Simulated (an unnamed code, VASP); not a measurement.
**Two plane-wave programs on Ga3AsP2**

```
Ga P As
1.0
    -1.97353    1.97353    8.38292
     1.97353   -1.97353    8.38292
     1.97353    1.97353   -8.38292
Ga P As
3 2 1
Direct
  0.00000 0.00000 0.00000
  0.66253 0.66253 0.00000
  0.33747 0.33747 0.00000
  0.58130 0.08130 0.50000
  0.91870 0.41870 0.50000
  0.25000 0.75000 0.50000
```

Alike in both runs: task relaxation of cell and atoms; functional PBE; k mesh 10 × 10 × 10; occupations gaussian, width 0.02 eV; no spin polarisation.

|  | VASP | unnamed code |
| --- | --- | --- |
| version | VASP 6.6.1 | unnamed code |
| potentials or method | VASP PAW PBE potentials, release 64 (Ga_d, P, As) | scalar-relativistic, plane waves, PAW |
| plane-wave cutoff (eV) | 600 | 420 |
| valence electrons in the cell | 54 | 64 |

The unnamed code gave:

- gap on the k mesh at the Fermi level, each at its own relaxed structure (eV): 1.04
- relaxed volume (Å³/atom): 21.77
- relaxed length of the cell vector where the two differ most in proportion (Å): 8.835

Question: Estimate VASP's values.

Answer: gap on the k mesh at the Fermi level, each at its own relaxed structure (eV): 1.03; relaxed volume (Å³/atom): 21.79; relaxed length of the cell vector where the two differ most in proportion (Å): 8.837.

VASP's potentials hold 54 valence electrons a cell and the unnamed code's 64, so a difference there can come from the potentials and not from the codes.

How long it took:

|  | VASP | unnamed code |
| --- | --- | --- |
| wall time | not given | 41 s |
| run on | 4 cores (one MPI rank each) | 4 threads |
| processor | virtual AMD Turin | Intel Xeon Platinum 8259CL (Skylake/Cascade Lake) |
| launch command | `mpirun -np 4 vasp_std > vasp.out` | `dft run input.yaml --threads 4 --pin off --max-ram 8192MiB --backend cpu --events-out ev --progress --plain --runs-dir out` |

Each run was timed once on a shared host, so it is rough. The unnamed code's time covers its whole relaxation, of 2 steps. The unnamed code was a development build. These times show the scale of the cost.
